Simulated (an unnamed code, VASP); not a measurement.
# PbSe in VASP and in the unnamed code

```
CELL_PARAMETERS angstrom
3.76300 0.00000 0.00000
0.00000 3.76300 0.00000
0.00000 0.00000 3.76300
ATOMIC_POSITIONS crystal
Pb 0.50000 0.50000 0.50000
Se 0.00000 0.00000 0.00000
```

Alike in both runs: task relaxation of cell and atoms; functional r2SCAN; k mesh 14 × 14 × 14; occupations gaussian, width 0.1 eV; no spin polarisation.

```csv
,VASP,unnamed code
version,VASP 6.6.1,unnamed code
potentials or method,"VASP PAW PBE potentials, release 64 (Pb_d, Se)","scalar-relativistic, plane waves, PAW"
plane-wave cutoff (eV),600,500
valence electrons in the cell,20,30
```

|  | VASP | unnamed code | unnamed code less VASP |
| --- | --- | --- | --- |
| gap on the k mesh at the Fermi level, each at its own relaxed structure (eV) | none | none | - |
| relaxed volume (Å³/atom) | 26.75 | 26.73 | -0.028 |
| relaxed length of the cell vector where the two differ most in proportion (Å) | 3.768 | 3.767 | -0.0013 |

VASP's potentials were made for PBE, not for r2SCAN. A gap of «none» marks a metal or a gap that the smearing closes. VASP's potentials hold 20 valence electrons a cell and the unnamed code's 30, so a difference there can come from the potentials and not from the codes.

Neither program's run includes spin-orbit coupling.

How long it took:

|  | VASP | unnamed code |
| --- | --- | --- |
| wall time | not given | 62 s |
| run on | 1 core | 1 thread |
| processor | AMD EPYC 9R45 (Zen 5) | Arm Neoverse V1 |
| launch command | `mpirun -np 1 vasp_std > vasp.out` | `dft run input.yaml --threads 1 --pin off --max-ram 2560MiB --backend cpu --events-out ev --progress --plain --runs-dir out` |

Each run was timed once on a shared host, so it is rough. The unnamed code's time covers its whole relaxation, of 3 steps. The unnamed code was a development build. These times show the scale of the cost.
